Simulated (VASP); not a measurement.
Write the native input for VASP 6.6.1 that does the following.

* Task: relaxation of cell and atoms
* Functional: PBE
* Potentials or basis: VASP PAW PBE potentials, release 64 (Si, C)
* Cutoff: 600 eV
* k mesh: 12 × 10 × 6
* Occupations: gaussian, width 0.1 eV
* Spin: no spin polarisation
* Dipole correction: no
* Further INCAR settings: ALGO = Normal; EDIFF = 1e-06; IBRION = 2; EDIFFG = -0.01; NSW = 100; ISIF = 3

The structure of Si5C lies in POSCAR:

```
Si5C
1.0
    3.2830330346      0.0000000000      0.0000000000
    0.0000000000      3.5662373069      0.0000000000
    0.0000000000      0.0000000000      7.3672677410
Si C
5 1
Direct
    0.5000000000      0.5000000000      0.3365342900
    0.0000000000      0.0000000000      0.2515213011
    0.5000000000      0.5000000000      0.6634657100
    0.0000000000      0.0000000000      0.7484786989
    0.5000000000      0.5000000000      0.0000000000
    0.0000000000      0.0000000000      0.0000000000
```

The cell was generated, and may not be a known phase.

The input as run:

INCAR

```
PREC = Accurate
ENCUT = 600
EDIFF = 1E-6
ISMEAR = 0
SIGMA = 0.1
LREAL = F
LASPH = T
NELM = 80
ALGO = Normal
ISIF = 3
LWAVE = F
LCHARG = F
GGA = PE
IBRION = 2
NSW = 100
EDIFFG = -0.01
```

KPOINTS

```
regular mesh
0
Gamma
  12 10 6
```

Potentials or basis: VASP PAW PBE potentials, release 64 (Si, C).

Command:

```bash
$ cat potpaw_PBE.64/Si/POTCAR potpaw_PBE.64/C/POTCAR > POTCAR
$ mpirun -np 1 vasp_std > vasp.out
```

Results of the run:

The relaxed volume is 14.43 Å³/atom and the relaxed cell is a = 3.358 Å, b = 3.499 Å, c = 7.366 Å, α = 90.00°, β = 90.00°, γ = 90.00°. The space group after relaxing (to 0.1 Å) is Pmmm (No. 47). The energy gained by relaxing is 1.9 meV/atom and the ionic steps are 12. The pressure after relaxing is 0.0 GPa and the largest force after relaxing is 0.009 eV/Å. The band gap on the k mesh is zero (bands 12 and 13 overlap by 4.22 eV).

It took 8.3 min on 1 thread of Intel(R) Xeon(R) 6975P-C (Granite Rapids), with other jobs on the host, peak memory 0.38 GiB.
